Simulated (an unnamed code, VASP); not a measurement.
**Two plane-wave programs on In3Cl**

```xyz
4
Lattice="4.8426 0.0000 0.0000 0.0000 4.8426 0.0000 0.0000 0.0000 4.8426" Properties=species:S:1:pos:R:3 pbc="T T T"
In    0.0000    2.4213    2.4213
In    2.4213    0.0000    2.4213
In    2.4213    2.4213    0.0000
Cl    0.0000    0.0000    0.0000
```

Alike in both runs: task relaxation of cell and atoms; functional PBE; k mesh 10 × 10 × 10; occupations gaussian, width 0.1 eV; no spin polarisation.

|  | VASP | unnamed code |
| --- | --- | --- |
| version | VASP 6.6.1 | unnamed code |
| potentials or method | VASP PAW PBE potentials, release 64 (In_d, Cl) | scalar-relativistic, plane waves, PAW |
| plane-wave cutoff (eV) | 600 | 420 |
| valence electrons in the cell | 46 | 46 |

```tsv
	VASP	unnamed code	unnamed code less VASP
gap on the k mesh at the Fermi level, each at its own relaxed structure (eV)	none	none	-
relaxed volume (Å³/atom)	28.39	28.39	0.000
relaxed length of the cell vector where the two differ most in proportion (Å)	4.843	4.843	0.0000
```

A gap of «none» marks a metal or a gap that the smearing closes.

Noted on VASP's run: the relaxation stopped at its first step, so nothing moved.

Time and hardware:

- unnamed code: 11 s of wall time on 1 thread of an Intel Xeon 6975P-C (Granite Rapids), started by `dft run input.yaml --threads 1 --pin off --max-ram 2560MiB --backend cpu --events-out ev --progress --plain --runs-dir out`.

Each run was timed once on a shared host, so it is rough. The unnamed code's time covers its whole relaxation, of 2 steps. The unnamed code was a development build.
